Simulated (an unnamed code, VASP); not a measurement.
# Zr: VASP beside the unnamed code

```xyz
1
Lattice="-1.8181 1.8181 1.8181 1.8181 -1.8181 1.8181 1.8181 1.8181 -1.8181" Properties=species:S:1:pos:R:3 pbc="T T T"
Zr    0.0000    0.0000    0.0000
```

Alike in both runs: task single point; functional PBEsol; k mesh 16 × 16 × 16; occupations gaussian, width 0.1 eV; no spin polarisation.

|  | VASP | unnamed code |
| --- | --- | --- |
| version | VASP 6.6.1 | unnamed code |
| potentials or method | VASP PAW PBE potentials, release 64 (Zr_sv) | scalar-relativistic, plane waves, PAW |
| plane-wave cutoff (eV) | 500 | 420 |
| valence electrons in the cell | 12 | 12 |

|  | VASP | unnamed code | unnamed code less VASP |
| --- | --- | --- | --- |
| gap on the k mesh at the Fermi level (eV) | none | none | - |
| pressure (GPa) | -7.7 | -7.7 | -0.08 |

VASP's potentials were made for PBE, not for PBEsol. A gap of «none» marks a metal or a gap that the smearing closes.

Cost of the runs:

|  | VASP | unnamed code |
| --- | --- | --- |
| wall time | not given | 4.5 s |
| run on | 1 core | 1 thread |
| processor | Intel Xeon 8259CL | not recorded |
| launch command | `mpirun -np 1 vasp_std > vasp.out` | `dft run input.yaml --threads 1 --pin off --max-ram 1331MiB --backend cpu --events-out ev --progress --plain --runs-dir out` |

Each time is that of a single run on a shared host, so it is rough. A time includes anything else that the run computed. The unnamed code was a development build.
